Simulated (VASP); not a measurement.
# CoSi2 (Fm-3m) in VASP: notebook, part 2 of 2

VASP 6.6.1.

### 4 Single point, PBE (13.86 Å³/atom)

This run uses another cell than the first one, of 13.86 Å³/atom.

INCAR

```
SYSTEM = CoSi2
PREC     = Accurate       ! precision mode
ENCUT    = 520            ! plane-wave cutoff, eV
EDIFF    = 1E-6           ! SCF threshold, eV
ISMEAR   = 0              ! smearing method
SIGMA    = 0.15           ! smearing width, eV
LREAL    = .False.        ! projectors in reciprocal space
LASPH    = .True.         ! aspherical terms in the spheres
NELM     = 100            ! most SCF steps
ALGO     = Normal         ! electronic algorithm
ISIF     = 2              ! what is computed and relaxed
LWAVE    = .False.        ! write WAVECAR
LCHARG   = .True.         ! write CHGCAR
GGA      = PE             ! functional
LELF     = .True.         ! ELF
LVHAR    = .True.       
NBANDS   = 16             ! bands
```

KPOINTS

```
Automatic mesh
0
Gamma
  14 14 14
  0 0 0
```

POSCAR

```
CoSi2
1.0
    0.0000000000      2.7498291905      2.7498291905
    2.7498291905      0.0000000000      2.7498291905
    2.7498291905      2.7498291905      0.0000000000
Co Si
1 2
Direct
    0.0000000000      0.0000000000      0.0000000000
    0.2500000000      0.2500000000      0.2500000000
    0.7500000000      0.7500000000      0.7500000000
```

Run with:

```
$ cat potpaw_PBE.64/Co/POTCAR potpaw_PBE.64/Si/POTCAR > POTCAR
$ mpirun -np 1 vasp_std > vasp.out
```

It took 31 s on 1 thread of Intel Xeon 6975P-C (Granite Rapids), shared host; peak memory 0.21 GiB.

It converged, with:

```
Free energy            : -19.1788 eV
Pressure               : -11.7 GPa
Band gap on the k mesh : zero (an odd number of electrons rules out a gap without spin polarisation)
```

Levels at points of the mesh, in eV from the Fermi level:
```
           k point  band 7  band 8  band 9  band 10  band 11  band 12
(0.00, 0.00, 0.00)    0.01    3.11    3.11     3.11     3.42     3.42
(0.50, 0.00, 0.00)   -1.42   -0.43   -0.43     2.43     3.18     3.18
(0.50, 0.50, 0.00)   -1.75   -1.69   -1.17     1.27     2.89     8.47
```

Caveat: the cell stands under tension; the run has no spin polarisation. Spin polarisation is off, so any magnetic state and its effect on volume and gap are missing.

### 5 Single point, PBE (14.37 Å³/atom)

This run uses another cell than the first one, of 14.37 Å³/atom.

INCAR

```
PREC     = Accurate       # precision mode
ENCUT    = 520            # plane-wave cutoff, eV
EDIFF    = 1E-6           # SCF threshold, eV
ISMEAR   = 0              # smearing method
SIGMA    = 0.15           # smearing width, eV
LREAL    = False          # projectors in reciprocal space
LASPH    = True           # aspherical terms in the spheres
NELM     = 60             # most SCF steps
ALGO     = Normal         # electronic algorithm
ISIF     = 2              # what is computed and relaxed
LWAVE    = False          # write WAVECAR
LCHARG   = False          # write CHGCAR
GGA      = PE             # functional
NBANDS   = 16             # bands
```

KPOINTS

```
regular mesh
0
Gamma
  14 14 14
```

POSCAR

```
CoSi2
1.0
    0.0000000000      2.7833407038      2.7833407038
    2.7833407038      0.0000000000      2.7833407038
    2.7833407038      2.7833407038      0.0000000000
Co Si
1 2
Direct
    0.0000000000      0.0000000000      0.0000000000
    0.2500000000      0.2500000000      0.2500000000
    0.7500000000      0.7500000000      0.7500000000
```

Run with:

```
$ cat potpaw_PBE.64/Co/POTCAR potpaw_PBE.64/Si/POTCAR > POTCAR
$ mpirun -np 1 vasp_std > vasp.out
```

Wall time 31 s (1 thread of Intel Xeon 6975P-C (Granite Rapids), shared host); peak memory 0.21 GiB.

Results (log left out):

| Item | Value |
| --- | --- |
| Free energy | -19.0489 eV |
| Pressure | -15.4 GPa |
| Band gap on the k mesh | zero (an odd number of electrons rules out a gap without spin polarisation) |

Levels at points of the mesh, in eV from the Fermi level:
```csv
k point,band 6,band 7,band 8,band 9,band 10,band 11,band 12,band 13
"(0.00, 0.00, 0.00)",-1.55,-0.29,2.99,2.99,2.99,3.41,3.41,3.41
"(0.50, 0.00, 0.00)",-1.33,-1.33,-0.39,-0.39,2.33,3.09,3.09,3.43
"(0.50, 0.50, 0.00)",-1.65,-1.65,-1.58,-1.09,1.15,2.89,8.44,8.49
```

Caveat: the cell stands under tension; the run has no spin polarisation. Spin polarisation is off, so any magnetic state and its effect on volume and gap are missing.

### 6 Single point, PBE, collinear spin, ferromagnetic start (11.30 Å³/atom)

This run uses another cell than the first one, of 11.30 Å³/atom.

INCAR

```
ALGO = Normal ; EDIFF = 1E-6
ENCUT = 520 ; GGA = PE
ISIF = 2 ; ISMEAR = 0
ISPIN = 2 ; LASPH = T
LCHARG = F ; LMAXMIX = 4
LORBIT = 11 ; LREAL = F
LWAVE = F ; MAGMOM = 2.2 0 0
NBANDS = 20 ; NELM = 150
NUPDOWN = 2.2 ; PREC = Accurate
SIGMA = 0.15
```

KPOINTS

```
k-points
0
Gamma
  14 14 14
```

POSCAR

```
CoSi2
1.0
    0.0000000000      2.5683793221      2.5683793221
    2.5683793221      0.0000000000      2.5683793221
    2.5683793221      2.5683793221      0.0000000000
Co Si
1 2
Direct
    0.0000000000      0.0000000000      0.0000000000
    0.2500000000      0.2500000000      0.2500000000
    0.7500000000      0.7500000000      0.7500000000
```

Potentials or basis: VASP PAW PBE potentials, release 64 (Co, Si).

Run with:

```
$ cat potpaw_PBE.64/Co/POTCAR potpaw_PBE.64/Si/POTCAR > POTCAR
$ mpirun -np 1 vasp_std > vasp.out
```

OUTCAR:

```text
EDIFF = 1E-6
   ENCUT = 520
   GGA = PE
   ISIF = 2
   ISMEAR = 0
   ISPIN = 2
   LASPH = T
   LORBIT = 11
   LREAL = F
   NELM = 150
   NUPDOWN = 2.2
   PREC = Accurate

 ion  position               nearest neighbor table
   1  0.000  0.000  0.000-   3 2.22   3 2.22   3 2.22   2 2.22   3 2.22   2 2.22   2 2.22   2 2.22

   2  0.250  0.250  0.250-   1 2.22   1 2.22   1 2.22   1 2.22   3 2.57   3 2.57   3 2.57   3 2.57
                             3 2.57   3 2.57
   3  0.750  0.750  0.750-   1 2.22   1 2.22   1 2.22   1 2.22   2 2.57   2 2.57   2 2.57   2 2.57
                             2 2.57   2 2.57

  LATTYP: Found a face centered cubic cell.
 ALAT       =     5.1367586442

  Lattice vectors:

[... 1326 lines left out ...]
  volume of cell :       33.89
      direct lattice vectors                 reciprocal lattice vectors
     0.000000000  2.568379322  2.568379322    -0.194675294  0.194675294  0.194675294
     2.568379322  0.000000000  2.568379322     0.194675294 -0.194675294  0.194675294
     2.568379322  2.568379322  0.000000000     0.194675294  0.194675294 -0.194675294

 POSITION                                       TOTAL-FORCE (eV/Angst)
 -----------------------------------------------------------------------------------
      0.00000      0.00000      0.00000        -0.000000     -0.000000     -0.000000
      1.28419      1.28419      1.28419        -0.000000     -0.000000     -0.000000
      3.85257      3.85257      3.85257         0.000000      0.000000      0.000000
 -----------------------------------------------------------------------------------
    total drift:                               -0.000000     -0.000000      0.000000

  FREE ENERGIE OF THE ION-ELECTRON SYSTEM (eV)
  ---------------------------------------------------
  free  energy   TOTEN  =       -16.5536696740 eV

  energy  without entropy=      -16.5343710548  energy(sigma->0) =      -16.54402036

 total charge

# of ion       s       p       d       tot
------------------------------------------
    1        0.616   0.854   7.677   9.148
    2        0.772   0.941   0.000   1.713
    3        0.772   0.941   0.000   1.713
--------------------------------------------------
tot          2.160   2.736   7.677  12.573

 magnetization (x)

# of ion       s       p       d       tot
------------------------------------------
    1        0.022   0.225   1.075   1.322
    2        0.066   0.122   0.000   0.189
    3        0.066   0.122   0.000   0.189
--------------------------------------------------
tot          0.154   0.470   1.075   1.699
```

OSZICAR:

```text
N       E                     dE             d eps       ncg     rms          rms(c)
DAV:   1     0.736660387326E+02    0.73666E+02   -0.66832E+03  8364   0.838E+02
DAV:   2    -0.133533936404E+02   -0.87019E+02   -0.78173E+02  8868   0.195E+02
DAV:   3    -0.181544864494E+02   -0.48011E+01   -0.46434E+01 10056   0.473E+01
DAV:   4    -0.182307673917E+02   -0.76281E-01   -0.76122E-01  9752   0.542E+00
DAV:   5    -0.182327846609E+02   -0.20173E-02   -0.20170E-02 10260   0.927E-01    0.189E+01
DAV:   6    -0.219211048921E+02   -0.36883E+01   -0.24718E+01  9428   0.928E+01    0.231E+01
DAV:   7    -0.165833929064E+02    0.53377E+01   -0.12029E+01 10124   0.696E+01    0.552E+00
DAV:   8    -0.165998706392E+02   -0.16478E-01   -0.55414E-01 10724   0.584E+00    0.343E+00
DAV:   9    -0.165564760242E+02    0.43395E-01   -0.51584E-02 10748   0.375E+00    0.902E-01
DAV:  10    -0.165535712488E+02    0.29048E-02   -0.73719E-03 11632   0.122E+00    0.231E-01
DAV:  11    -0.165537077761E+02   -0.13653E-03   -0.85097E-04  9956   0.263E-01    0.845E-02
DAV:  12    -0.165536773748E+02    0.30401E-04   -0.86811E-05 11444   0.136E-01    0.284E-02
DAV:  13    -0.165536705182E+02    0.68566E-05   -0.68515E-06 11184   0.249E-02    0.139E-02
DAV:  14    -0.165536696740E+02    0.84419E-06   -0.20336E-06  9180   0.886E-03
   1 F= -.16553670E+02 E0= -.16544020E+02  d E =-.192986E-01  mag=     2.2000
```

stdout:

```text
POSCAR found type information on POSCAR CoSi
 POSCAR found :  2 types and       3 ions
 scaLAPACK will be used
 LDA part: xc-table for (Slater+PW92), standard interpolation
 POSCAR, INCAR and KPOINTS ok, starting setup
 FFT: planning ... GRIDC
 FFT: planning ... GRID_SOFT
 FFT: planning ... GRID
 WAVECAR not read
 entering main loop
```

Run time: 58 s. Hardware: 1 thread of Intel Xeon 6975P-C (Granite Rapids), shared host; peak memory 0.24 GiB.

Results:

```yaml
Free_energy: -16.5537 eV
Pressure: 48.8 GPa
Net_moment: 2.20 μB per cell
Site_moments: Co +1.32; Si +0.19 μB
Valence_electrons_inside_the_program's_atomic_spheres: Co 9.15; Si 1.71
```

Caveat: the cell stands under pressure; the total moment is fixed, so each spin has its own Fermi level.

### 7 Overview

```tsv
spin	fixed moment (μB)	cell	gap on the mesh (eV)	pressure (GPa)
off	-	a = 3.739 Å, angles 60.0°, 3 atoms	none	7.8
off	-	a = 3.840 Å, angles 60.0°, 3 atoms	none	-6.6
off	-	a = 3.889 Å, angles 60.0°, 3 atoms	none	-11.7
off	-	a = 3.936 Å, angles 60.0°, 3 atoms	none	-15.4
collinear, ferromagnetic start	2.2	a = 3.632 Å, angles 60.0°, 3 atoms	-	48.8
```

Alike in all rows: task single point; level PBE; potentials or basis VASP PAW PBE potentials, release 64 (Co, Si); k mesh 14 × 14 × 14; cutoff (eV) 520; smearing gaussian 0.15 eV.

Caveats: the cell stands under tension (at least some runs); the cell stands under pressure (at least some runs); the total moment is fixed, so each spin has its own Fermi level (at least some runs).

Absolute energies hang on the potentials; compare differences alone.
